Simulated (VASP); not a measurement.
# RaSe (Fm-3m) in VASP: further runs

Runs on RaSe. Level: PBEsol. Tasks: single point.

Everything below comes from runs of VASP 6.6.1. Logs are shortened: lines on timing, memory, paths and dates and some standing lists are left out, and cuts for length are marked.

### Step 1. The cell of the first run

It takes space group Fm-3m (No. 225, cubic). The conventional cell has a = 7.189 Å, b = 7.189 Å, c = 7.189 Å, α = 90.00°, β = 90.00°, γ = 90.00°. Within 4.7 Å of Ra (site symmetry m-3m) lie 6 Se at 3.59 Å. Within 4.7 Å of Se (site symmetry m-3m) lie 6 Ra at 3.59 Å.

### Step 2. Single point, PBEsol (46.45 Å³/atom)

File INCAR:

```
SYSTEM = RaSe
PREC = Accurate ; ENCUT = 500
EDIFF = 1E-6 ; ISMEAR = 0
SIGMA = 0.05 ; LREAL = .FALSE.
LASPH = .TRUE. ; NELM = 120
ALGO = Normal ; ISIF = 2
LWAVE = .FALSE. ; LCHARG = .TRUE.
GGA = PS ; LELF = .TRUE.
LVHAR = .TRUE. ; NBANDS = 15
GGA_COMPAT = .FALSE.
```

File KPOINTS:

```
Automatic mesh
0
G
  4 4 4
  0 0 0
```

File POSCAR:

```
RaSe
1.0
    0.0000000000      3.5946297570      3.5946297570
    3.5946297570      0.0000000000      3.5946297570
    3.5946297570      3.5946297570      0.0000000000
Ra Se
1 1
Direct
    0.5000000000      0.5000000000      0.5000000000
    0.0000000000      0.0000000000      0.0000000000
```

Potentials or basis: VASP PAW PBE potentials, release 64 (Ra_sv, Se).

Started as:

```bash
cat potpaw_PBE.64/Ra_sv/POTCAR potpaw_PBE.64/Se/POTCAR > POTCAR
mpirun -np 1 vasp_std > vasp.out
```

OUTCAR:

```text
SYSTEM = RaSe
   PREC = Accurate
   ENCUT = 500
   EDIFF = 1E-6
   ISMEAR = 0
   LREAL = .FALSE.
   LASPH = .TRUE.
   NELM = 120
   ISIF = 2
   GGA = PS

 ion  position               nearest neighbor table
   1  0.500  0.500  0.500-
   2  0.000  0.000  0.000-

  LATTYP: Found a face centered cubic cell.
 ALAT       =     7.1892595140

  Lattice vectors:

 A1 = (   0.0000000000,   3.5946297570,   3.5946297570)
 A2 = (   3.5946297570,   0.0000000000,   3.5946297570)
 A3 = (   3.5946297570,   3.5946297570,   0.0000000000)

Analysis of symmetry for initial positions (statically):
=====================================================================
 Subroutine PRICEL returns:
 Original cell was already a primitive cell.

 Routine SETGRP: Setting up the symmetry group for a
 face centered cubic supercell.

 Subroutine GETGRP returns: Found 48 space group operations
 (whereof 48 operations were pure point group operations)
 out of a pool of 48 trial point group operations.

The static configuration has the point symmetry O_h .

Analysis of symmetry for dynamics (positions and initial velocities):
=====================================================================
 Subroutine PRICEL returns:
 Original cell was already a primitive cell.

 Routine SETGRP: Setting up the symmetry group for a
 face centered cubic supercell.

 Subroutine GETGRP returns: Found 48 space group operations
 (whereof 48 operations were pure point group operations)
 out of a pool of 48 trial point group operations.

The dynamic configuration has the point symmetry O_h .

 Subroutine INISYM returns: Found 48 space group operations
 (whereof 48 operations are pure point group operations),
 and found     1 'primitive' translations

----------------------------------------------------------------------------------------

                                     Primitive cell

  volume of cell :      92.8950

  direct lattice vectors                    reciprocal lattice vectors
     0.000000000  3.594629757  3.594629757    -0.139096384  0.139096384  0.139096384
     3.594629757  0.000000000  3.594629757     0.139096384 -0.139096384  0.139096384
     3.594629757  3.594629757  0.000000000     0.139096384  0.139096384 -0.139096384

  length of vectors
     5.083574154  5.083574154  5.083574154     0.240922004  0.240922004  0.240922004

  position of ions in fractional coordinates (direct lattice)
     0.500000000  0.500000000  0.500000000
     0.000000000  0.000000000  0.000000000

  ion indices of the primitive-cell ions
   primitive index   ion index
                 1           1
                 2           2

----------------------------------------------------------------------------------------

 KPOINTS: Automatic mesh

Automatic generation of k-mesh.
 Grid dimensions read from file:
 generate k-points for:    4    4    4

 Generating k-lattice:

  Cartesian coordinates                     Fractional coordinates (reciprocal lattice)
    -0.034774096  0.034774096  0.034774096     0.250000000  0.000000000  0.000000000
     0.034774096 -0.034774096  0.034774096     0.000000000  0.250000000  0.000000000
     0.034774096  0.034774096 -0.034774096     0.000000000  0.000000000  0.250000000

  Length of vectors
     0.060230501  0.060230501  0.060230501

  Shift w.r.t. Gamma in fractional coordinates (k-lattice)
     0.000000000  0.000000000  0.000000000

 Subroutine IBZKPT returns following result:
 ===========================================

 Found      8 irreducible k-points:

 Following reciprocal coordinates:
            Coordinates               Weight
  0.000000  0.000000  0.000000      1.000000
  0.250000  0.000000  0.000000      8.000000
  0.500000  0.000000  0.000000      4.000000
  0.250000  0.250000  0.000000      6.000000
  0.500000  0.250000  0.000000     24.000000
 -0.250000  0.250000  0.000000     12.000000
  0.500000  0.500000  0.000000      3.000000
 -0.250000  0.500000  0.250000      6.000000
   k-points           NKPTS =      8   k-points in BZ     NKDIM =      8   number of bands    NBANDS=     15
   number of dos      NEDOS =    301   number of ions     NIONS =      2
   total plane-waves  NPLWV =  64000
   dimension x,y,z NGX =    40 NGY =   40 NGZ =   40
   dimension x,y,z NGXF=    80 NGYF=   80 NGZF=   80
   ions per type =               1   1
   NGX,Y,Z   is equivalent  to a cutoff of  13.08, 13.08, 13.08 a.u.
   NGXF,Y,Z  is equivalent  to a cutoff of  26.16, 26.16, 26.16 a.u.
 SYSTEM =  RaSe
   PREC   = accura    normal or accurate (medium, high low for compatibility)
   ISTART =      0    job   : 0-new  1-cont  2-samecut
   ICHARG =      2    charge: 1-file 2-atom 10-const
   ISPIN  =      1    spin polarized calculation?
   LNONCOLLINEAR =      F non collinear calculations
   LSORBIT =      F    spin-orbit coupling
   LASPH  =      T    aspherical Exc in radial PAW
   ENCUT  =  500.0 eV  36.75 Ry    6.06 a.u.   9.27  9.27  9.27*2*pi/ulx,y,z
   NELM   =    120;   NELMIN=  2; NELMDL= -5     # of ELM steps
   EDIFF  = 0.1E-05   stopping-criterion for ELM
   LREAL  =      F    real-space projection
   EDIFFG = 0.1E-04   stopping-criterion for IOM
   NSW    =      0    number of steps for IOM
   IBRION =     -1    ionic relax: 0-MD 1-quasi-New 2-CG
   NFREE  =      0    steps in history (QN), initial steepest desc. (CG)
   ISIF   =      2    stress and relaxation
   ISYM   =      2    0-nonsym 1-usesym 2-fastsym
   POTIM  = 0.5000    time-step for ionic-motion
   TEBEG  =    0.0;   TEEND  =   0.0 temperature during run
   PSTRESS=    0.0 pullay stress
   NELECT =      16.0000    total number of electrons
   NUPDOWN=      -1.0000    fix difference up-down
   EMIN   =  10.00;   EMAX   =-10.00  energy-range for DOS
   EFERMI =   0.00;   METHOD = LEGACY
   ISMEAR =     0;   SIGMA  =   0.05  broadening in eV -4-tet -1-fermi 0-gaus
   EFERMI_NEDOS =   21; number of points for ismear=-14 and -15
   IALGO  =     38    algorithm
   IMIX   =      4    mixing-type and parameters
     AMIX     =   0.40;   BMIX     =  1.00
     AMIX_MAG =   1.60;   BMIX_MAG =  1.00
  volume/ion in A,a.u.               =      46.45       313.44
  Fermi-wavevector in a.u.,A,eV,Ry     =   0.910858  1.721272 11.288240  0.829662
  Thomas-Fermi vector in A             =   2.035069
   LORBIT       =      0    0 simple, 1 ext, 2 COOP (PROOUT), +10 PAW based schemes
   GGA     = PS    functional components
   LHFCALC =     F    Hartree Fock is set to
   AEXX    =    0.0000 exact exchange contribution
   IVDW    =     0    specifies the selected vdW correction
   LEPSILON=     F    determine dielectric tensor
   LRPA    =     F    only Hartree local field effects (RPA)
 non-spin polarized calculation
 Gauss-broadening in eV      SIGMA  =   0.05
  energy-cutoff  :      500.00
  volume of cell :       92.90
 maximum number of plane-waves:      2397
 NGX is ok and might be reduce to    40
   NGX = 19   NGY = 19   NGZ = 19

 number of electron      16.0000001 magnetization

 Free energy of the ion-electron system (eV)
  ---------------------------------------------------
  ext. energy  EPLUGINS =         0.00000000
  ---------------------------------------------------
  free energy    TOTEN  =        -8.97572921 eV

  energy without entropy =       -8.97572921  energy(sigma->0) =       -8.97572921

 E-fermi :   1.1793     XC(G=0):  -7.9789

 val. band max:        0.9348731940   @ k =   0.0000   0.0000   0.0000
 cond. band min:       2.6864420491   @ k =   0.0000   0.0000   0.0000
 fundamental gap:      1.7515688551
 Fermi energy:         1.1793082696

 k-point     1 :       0.0000    0.0000    0.0000
  band No.  band energies     occupation
      1     -27.8935      2.00000
      2      -9.5524      2.00000
      3      -9.4852      2.00000
      4      -9.4852      2.00000
      5      -9.4852      2.00000
      6       0.9349      2.00000
      7       0.9349      2.00000
      8       0.9349      2.00000
      9       2.6864      0.00000
     10       4.6993      0.00000
     11       4.6993      0.00000
     12       4.6993      0.00000
     13       5.5486      0.00000
     14       5.5486      0.00000
     15       7.4492      0.00000

 k-point     2 :       0.2500    0.0000    0.0000
  band No.  band energies     occupation
      1     -27.8901      2.00000
      2     -10.1295      2.00000
      3      -9.4956      2.00000
      4      -9.4956      2.00000
      5      -8.8804      2.00000
      6      -0.1178      2.00000
      7       0.5477      2.00000
      8       0.5477      2.00000
      9       4.2683      0.00000
     10       4.9434      0.00000
     11       5.3703      0.00000
     12       5.3703      0.00000
     13       6.6933      0.00000
     14       6.6933      0.00000
     15       8.8946      0.00000

 k-point     3 :       0.5000    0.0000    0.0000
  band No.  band energies     occupation
      1     -27.8866      2.00000
      2     -10.3748      2.00000
      3      -9.5058      2.00000
      4      -9.5058      2.00000
      5      -8.6065      2.00000
      6      -0.7167      2.00000
      7       0.2416      2.00000
      8       0.2416      2.00000
      9       5.4136      0.00000
     10       5.8636      0.00000
     11       6.6757      0.00000
     12       6.6757      0.00000
     13       7.9338      0.00000
     14       7.9338      0.00000
     15       8.5871      0.00000

 k-point     4 :       0.2500    0.2500    0.0000
  band No.  band energies     occupation
      1     -27.8889      2.00000
      2     -10.0275      2.00000
      3      -9.5345      2.00000
      4      -9.5345      2.00000
      5      -8.9961      2.00000
      6      -0.1182      2.00000
      7       0.8051      2.00000
      8       0.8051      2.00000
      9       3.7719      0.00000
     10       4.0405      0.00000
     11       5.9603      0.00000
     12       6.1322      0.00000
     13       6.1322      0.00000
     14       7.9380      0.00000
     15       9.2464      0.00000

 k-point     5 :       0.5000    0.2500    0.0000
  band No.  band energies     occupation
      1     -27.8856      2.00000
      2     -10.1459      2.00000
      3      -9.5956      2.00000
      4      -9.5451      2.00000
      5      -8.8959      2.00000
      6      -0.1258      2.00000
      7       0.3852      2.00000
      8       0.5015      2.00000
      9       4.1863      0.00000
     10       5.7256      0.00000
     11       6.7293      0.00000
     12       7.0246      0.00000
     13       7.1721      0.00000
     14       7.3673      0.00000
     15       8.2570      0.00000

 k-point     6 :      -0.2500    0.2500    0.0000
  band No.  band energies     occupation
      1     -27.8867      2.00000
      2     -10.2157      2.00000
      3      -9.5968      2.00000
      4      -9.5063      2.00000
      5      -8.7698      2.00000
      6      -0.3914      2.00000
      7       0.2890      2.00000
      8       0.5792      2.00000
      9       4.9840      0.00000
     10       5.1400      0.00000
     11       5.8230      0.00000
     12       6.2440      0.00000
     13       7.3682      0.00000
     14       8.5861      0.00000
     15       8.6726      0.00000

 k-point     7 :       0.5000    0.5000    0.0000
  band No.  band energies     occupation
      1     -27.8845      2.00000
      2      -9.7319      2.00000
      3      -9.5837      2.00000
      4      -9.5837      2.00000
      5      -9.4642      2.00000
      6       0.4186      2.00000
      7       0.7871      2.00000
      8       0.7871      2.00000
      9       3.2191      0.00000
     10       5.0609      0.00000
     11       6.5514      0.00000
     12       6.9500      0.00000
     13       7.5698      0.00000
     14       7.7917      0.00000
     15       7.7917      0.00000

 k-point     8 :      -0.2500    0.5000    0.2500
  band No.  band energies     occupation
      1     -27.8845      2.00000
      2      -9.9860      2.00000
      3      -9.6585      2.00000
      4      -9.6585      2.00000
      5      -8.9695      2.00000
      6       0.0608      2.00000
      7       0.5058      2.00000
      8       0.5058      2.00000
      9       4.8505      0.00000
     10       4.8505      0.00000
     11       6.1390      0.00000
     12       6.2512      0.00000
     13       7.8119      0.00000
     14       8.7390      0.00000
     15       9.0476      0.00000

------------------------ aborting loop because EDIFF is reached ----------------------------------------

  FORCE on cell =-STRESS in cart. coord.  units (eV):
  Direction    XX          YY          ZZ          XY          YZ          ZX
  --------------------------------------------------------------------------------------
  -------------------------------------------------------------------------------------
  Total       -2.6603558     -2.6603558     -2.6603558      0.0000000     -0.0000000      0.0000000
  in kB      -45.8836345    -45.8836345    -45.8836345      0.0000000     -0.0000000      0.0000000
  external PRESSURE =     -45.8836345 kB  Pullay stress =       0.0000000 kB

 VOLUME and BASIS-vectors are now :
 -----------------------------------------------------------------------------
  energy-cutoff  :      500.00
  volume of cell :       92.90
      direct lattice vectors                 reciprocal lattice vectors
     0.000000000  3.594629757  3.594629757    -0.139096384  0.139096384  0.139096384
     3.594629757  0.000000000  3.594629757     0.139096384 -0.139096384  0.139096384
     3.594629757  3.594629757  0.000000000     0.139096384  0.139096384 -0.139096384

 POSITION                                       TOTAL-FORCE (eV/Angst)
 -----------------------------------------------------------------------------------
      3.59463      3.59463      3.59463         0.000000      0.000000      0.000000
      0.00000      0.00000      0.00000         0.000000      0.000000     -0.000000
 -----------------------------------------------------------------------------------
    total drift:                                0.000000     -0.000000      0.000000

  FREE ENERGIE OF THE ION-ELECTRON SYSTEM (eV)
  ---------------------------------------------------
  free  energy   TOTEN  =        -8.9757292080 eV

  energy  without entropy=       -8.9757292080  energy(sigma->0) =       -8.97572921
```

It took 18 s on 1 thread of Intel Xeon Platinum 8259CL at 2.50GHz (Skylake/Cascade Lake), shared host; peak memory 0.24 GiB.

What came out:

| Quantity | Value |
| --- | --- |
| Free energy | -8.9757 eV |
| Pressure | -4.6 GPa |
| Band gap on the k mesh | 1.75 eV |

Levels at points of the mesh, in eV from the valence-band top:
| k point | band 4 | band 5 | band 6 | band 7 | band 8 | band 9 | band 10 | band 11 | band 12 | band 13 |
| --- | --- | --- | --- | --- | --- | --- | --- | --- | --- | --- |
| (0.00, 0.00, 0.00) | -10.42 | -10.42 | 0.00 | 0.00 | 0.00 | 1.75 | 3.76 | 3.76 | 3.76 | 4.61 |
| (0.50, 0.00, 0.00) | -10.44 | -9.54 | -1.65 | -0.69 | -0.69 | 4.48 | 4.93 | 5.74 | 5.74 | 7.00 |
| (0.50, 0.50, 0.00) | -10.52 | -10.40 | -0.52 | -0.15 | -0.15 | 2.28 | 4.13 | 5.62 | 6.02 | 6.63 |

Caveat: the cell stands under tension; the PAW data sets were made with another functional, which shifts forces and pressure a little; spin-orbit coupling is left out, which moves the levels of the heavy elements.

### Step 3. Single point, PBEsol (44.13 Å³/atom)

This run uses another cell than the first one, of 44.13 Å³/atom.

File INCAR:

```
SYSTEM = RaSe
PREC = Accurate
ENCUT = 500
EDIFF = 1E-6
ISMEAR = 0
SIGMA = 0.05
LREAL = .False.
LASPH = .True.
NELM = 120
ALGO = Normal
ISIF = 2
LWAVE = .False.
LCHARG = .False.
GGA = PS
NBANDS = 15
GGA_COMPAT = .False.
```

File KPOINTS:

```
regular mesh
0
Gamma
  4 4 4
  0 0 0
```

File POSCAR:

```
RaSe
1.0
    0.0000000000      3.5336920566      3.5336920566
    3.5336920566      0.0000000000      3.5336920566
    3.5336920566      3.5336920566      0.0000000000
Ra Se
1 1
Direct
    0.5000000000      0.5000000000      0.5000000000
    0.0000000000      0.0000000000      0.0000000000
```

Potentials or basis: VASP PAW PBE potentials, release 64 (Ra_sv, Se).

Started as:

```bash
cat potpaw_PBE.64/Ra_sv/POTCAR potpaw_PBE.64/Se/POTCAR > POTCAR
mpirun -np 1 vasp_std > vasp.out
```

It took 13 s on 1 thread of Intel Xeon Platinum 8259CL at 2.50GHz (Skylake/Cascade Lake), shared host; peak memory 0.21 GiB.

The run converged. Its results:

```
Free energy            : -9.0971 eV
Pressure               : -3.8 GPa
Band gap on the k mesh : 1.91 eV
```

Levels at points of the mesh, in eV from the valence-band top:
```tsv
k point	band 5	band 6	band 7	band 8	band 9	band 10	band 11	band 12
(0.00, 0.00, 0.00)	-10.25	0.00	0.00	0.00	1.91	3.80	3.80	3.80
(0.50, 0.00, 0.00)	-9.37	-1.75	-0.76	-0.76	4.61	5.10	5.93	5.93
(0.50, 0.50, 0.00)	-10.37	-0.48	-0.13	-0.13	2.24	4.36	5.77	6.29
```

Caveat: the cell stands under tension; the PAW data sets were made with another functional, which shifts forces and pressure a little; spin-orbit coupling is left out, which moves the levels of the heavy elements.

### Step 4. Single point, PBEsol (48.89 Å³/atom)

This run uses another cell than the first one, of 48.89 Å³/atom.

File INCAR:

```
  PREC = Accurate
  ENCUT = 500
  EDIFF = 1E-6
  ISMEAR = 0
  SIGMA = 0.05
  LREAL = False
  LASPH = True
  NELM = 120
  ALGO = Normal
  ISIF = 2
  LWAVE = False
  LCHARG = False
  GGA = PS
  NBANDS = 15
  GGA_COMPAT = False
```

File KPOINTS:

```
Automatic mesh
0
Gamma
  4 4 4
```

File POSCAR:

```
RaSe
1.0
    0.0000000000      3.6566183139      3.6566183139
    3.6566183139      0.0000000000      3.6566183139
    3.6566183139      3.6566183139      0.0000000000
Ra Se
1 1
Direct
    0.5000000000      0.5000000000      0.5000000000
    0.0000000000      0.0000000000      0.0000000000
```

Started as:

```bash
cat potpaw_PBE.64/Ra_sv/POTCAR potpaw_PBE.64/Se/POTCAR > POTCAR
mpirun -np 1 vasp_std > vasp.out
```

It took 16 s on 1 thread of Intel Xeon Platinum 8259CL at 2.50GHz (Skylake/Cascade Lake), shared host; peak memory 0.24 GiB.

The run converged. Its results:

```
Free energy            : -8.8264 eV
Pressure               : -5.2 GPa
Band gap on the k mesh : 1.60 eV
```

Levels at points of the mesh, in eV from the valence-band top:
```
           k point  band 4  band 5  band 6  band 7  band 8  band 9  band 10  band 11  band 12  band 13
(0.00, 0.00, 0.00)  -10.60  -10.44    0.00    0.00    0.00    1.60     3.72     3.72     3.72     4.52
(0.50, 0.00, 0.00)  -10.61   -9.69   -1.56   -0.63   -0.63    4.34     4.76     5.55     5.55     6.89
(0.50, 0.50, 0.00)  -10.68  -10.36   -0.54   -0.16   -0.16    2.32     3.90     5.46     5.75     6.43
```

Caveat: the cell stands under tension; the PAW data sets were made with another functional, which shifts forces and pressure a little; spin-orbit coupling is left out, which moves the levels of the heavy elements.

### Step 5. Summary

| cell | gap on the mesh (eV) | pressure (GPa) |
| --- | --- | --- |
| a = 5.084 Å, angles 60.0°, 2 atoms | 1.75 | -4.6 |
| a = 4.997 Å, angles 60.0°, 2 atoms | 1.91 | -3.8 |
| a = 5.171 Å, angles 60.0°, 2 atoms | 1.60 | -5.2 |

Alike in all rows: task single point; level PBEsol; potentials or basis VASP PAW PBE potentials, release 64 (Ra_sv, Se); no spin polarisation; k mesh 4 × 4 × 4; cutoff (eV) 500; smearing gaussian 0.05 eV.

Caveats: the cell stands under tension; the PAW data sets were made with another functional, which shifts forces and pressure a little; spin-orbit coupling is left out, which moves the levels of the heavy elements.

Total energies depend on the potentials used, so only differences within one code and one set of settings carry meaning.
